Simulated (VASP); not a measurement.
Co: single point with PBE

Crystal: Co.

```
Co
1.0
     0.00000   -1.80740   -1.80740
    -3.61480   -1.80740   -1.80740
     0.00000    1.80740   -1.80740
Co
2
Direct
  0.00000 0.00000 0.00000
  0.00000 0.50000 0.50000
```

```yaml
Program: VASP 6.6.1
Task: single point
Functional: PBE
Potentials_or_basis: VASP PAW PBE potentials, release 64 (Co)
Cutoff: 520 eV
k_mesh: 11 × 7 × 9
Occupations: fermi-dirac, width 0.05 eV
Spin: no spin polarisation
Dipole_correction: no
Further_INCAR_settings: ALGO = Normal; EDIFF = 1e-07; NBANDS = 16; ISYM = 0
```

```json
{"Pressure": "-25.1 GPa", "Band gap on the k mesh": "zero (band 9 reaches 9.27 eV, above the bottom of band 10 at 8.36 eV)"}
```

Levels at points of the mesh, in eV from the Fermi level:
```csv
k point,band 5,band 6,band 7,band 8,band 9,band 10,band 11,band 12,band 13,band 14
"(0.00, 0.00, 0.00)",-1.56,-1.56,-0.46,-0.46,0.26,0.46,0.47,2.68,9.45,14.44
```

It took 120 s on 1 thread of Intel Xeon 6975P-C, on a shared host, peak memory 0.23 GiB.

Caveat: the run has no spin polarisation. Spin polarisation is off, so any magnetic state and its effect on volume and gap are missing.
